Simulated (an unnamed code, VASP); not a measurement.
## Two plane-wave programs on AlN

Contents of INCAR:

```
PREC     = Accurate       # precision mode
ENCUT    = 600            # plane-wave cutoff, eV
EDIFF    = 1E-6           # SCF threshold, eV
ISMEAR   = 0              # smearing method
SIGMA    = 0.1            # smearing width, eV
LREAL    = False          # projectors in reciprocal space
LASPH    = True           # aspherical terms in the spheres
NELM     = 60             # most SCF steps
ALGO     = Normal         # electronic algorithm
ISIF     = 3              # what is computed and relaxed
LWAVE    = False          # write WAVECAR
LCHARG   = False          # write CHGCAR
GGA      = PE             # functional
IBRION   = 2              # ionic algorithm
NSW      = 90             # ionic steps
EDIFFG   = -0.04          # ionic threshold
```

The input KPOINTS:

```
Automatic mesh
0
Gamma
  6 6 4
```

The input POSCAR:

```
AlN
1.0
    3.5932250200      0.0000000000      0.0000000000
   -1.7966125100      3.1118241500      0.0000000000
    0.0000000000      0.0000000000      7.1159024100
Al N
3 3
Direct
    0.7740052500      0.0000000000      0.3333333300
    0.0000000000      0.7740052500      0.6666666700
    0.2259947500      0.2259947500      0.0000000000
    0.6855738000      0.0000000000      0.8333333300
    0.0000000000      0.6855738000      0.1666666700
    0.3144262000      0.3144262000      0.5000000000
```

Input for the unnamed code:

```yaml
crystal:
  lattice:
    - [3.59322502, 0.0, 0.0]
    - [-1.79661251, 3.11182415, 0.0]
    - [0.0, 0.0, 7.11590241]
  atoms:
    - { symbol: Al, position: [0.77400525, 0.0, 0.33333333] }
    - { symbol: Al, position: [0.0, 0.77400525, 0.66666667] }
    - { symbol: Al, position: [0.22599475, 0.22599475, 0.0] }
    - { symbol: "N", position: [0.6855738, 0.0, 0.83333333] }
    - { symbol: "N", position: [0.0, 0.6855738, 0.16666667] }
    - { symbol: "N", position: [0.3144262, 0.3144262, 0.5] }
basis:
  ecutwfc: 420
kpoints:
  mp_grid: { grid: [6, 6, 4] }
hamiltonian:
  xc: pbe
scf:
  occupations: { method: gaussian, width: 0.1 }
  lower_state_search: "off"
output:
  forces: true
  stress: true
  eigenvalues: true
relax:
  adjacent_minimum: "off"
  f_tol: 0.04
  max_steps: 70
  cell: { stress_tol: 0.4 }
```

Alike in both runs: task relaxation of cell and atoms; functional PBE; k mesh 6 × 6 × 4; occupations gaussian, width 0.1 eV; no spin polarisation.

|  | VASP | unnamed code |
| --- | --- | --- |
| version | VASP 6.6.1 | unnamed code |
| potentials or method | VASP PAW PBE potentials, release 64 (Al, N), cutoff 600 eV | scalar-relativistic, plane waves, PAW |
| valence electrons in the cell | 24 | 24 |

|  | VASP | unnamed code | unnamed code less VASP |
| --- | --- | --- | --- |
| gap on the k mesh at the Fermi level, each at its own relaxed structure (eV) | 4.43 | 4.43 | +0.004 |
| relaxed volume (Å³/atom) | 8.42 | 8.43 | +0.015 |
| relaxed cell length with the largest relative difference (Å) | 2.877 | 2.878 | +0.0019 |

Noted on VASP's run: the volume moved by over 15 %.

Run times:

|  | unnamed code | VASP |
| --- | --- | --- |
| wall time | 28 s | not given |
| run on | 1 thread | 1 core |
| processor | Arm Neoverse V2 | Intel Xeon Platinum 8488C (Sapphire Rapids) |
| launch command | `dft run input.yaml --threads 1 --pin off --max-ram 2560MiB --backend cpu --events-out ev --progress --plain --runs-dir out` | `mpirun -np 1 vasp_std > vasp.out` |

Each run was timed once on a shared host, so it is rough. The unnamed code's time covers its whole relaxation, of 10 steps. The unnamed code was a development build. These times show the scale of the cost.
